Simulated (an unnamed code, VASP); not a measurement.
# WC in VASP and in the unnamed code

File INCAR:

```
PREC = Accurate
ENCUT = 1300
EDIFF = 1E-6
ISMEAR = 0
SIGMA = 0.15
LREAL = False
LASPH = True
NELM = 120
ALGO = Normal
ISIF = 2
LWAVE = False
LCHARG = False
GGA = PE
NBANDS = 16
GGA_COMPAT = False
```

File KPOINTS:

```
Automatic mesh
0
Gamma
  18 18 16
```

Contents of POSCAR:

```
WC
1.0
    2.8714964216      0.0000000000      0.0000000000
   -1.4357482108      2.5370270066      0.0000000000
    0.0000000000      0.0000000000      2.8290000000
W C
1 1
Direct
    0.0000000000      0.0000000000      0.0000000000
    0.6666666667      0.3333333333      0.5000000000
```

Input for the unnamed code:

```yaml
crystal:
  lattice:
    - [2.8714964216, 0.0, 0.0]
    - [-1.4357482108, 2.5370270066, 0.0]
    - [0.0, 0.0, 2.829]
  atoms:
    - { symbol: W, position: [0.0, 0.0, 0.0] }
    - { symbol: C, position: [0.6666666667, 0.3333333333, 0.5] }
basis:
  ecutwfc: 420
kpoints:
  mp_grid: { grid: [18, 18, 16] }
hamiltonian:
  xc: pbe
scf:
  occupations: { method: gaussian, width: 0.15 }
output:
  forces: true
  stress: true
  eigenvalues: true
```

Change from the starting cell: strain -0.0100 x Voigt [1, -1, 0, 0, 0, 0], atoms carried along.

Alike in both runs: task single point; functional PBE; k mesh 18 × 18 × 16; occupations gaussian, width 0.15 eV; no spin polarisation.

|  | VASP | unnamed code |
| --- | --- | --- |
| version | VASP 6.6.1 | unnamed code |
| potentials or method | VASP PAW PBE potentials, release 64 (W_sv, C_h) | scalar-relativistic, plane waves, PAW |
| plane-wave cutoff (eV) | 1300 | 420 |
| valence electrons in the cell | 18 | 18 |

|  | VASP | unnamed code | unnamed code less VASP |
| --- | --- | --- | --- |
| gap on the k mesh at the Fermi level (eV) | none | none | - |
| pressure (GPa) | 9.7 | 8.6 | -1.12 |
| traceless stress, the component that is largest in VASP (GPa) | -5.50 | -5.39 | +0.110 |
| rms of the force components (eV/Å) | 0.068 | 0.066 | -0.0012 |

Atom by atom the forces differ by 0.001 eV/Å (rms over components). A gap of «none» marks a metal or a gap that the smearing closes.

Spin-orbit coupling is off throughout.
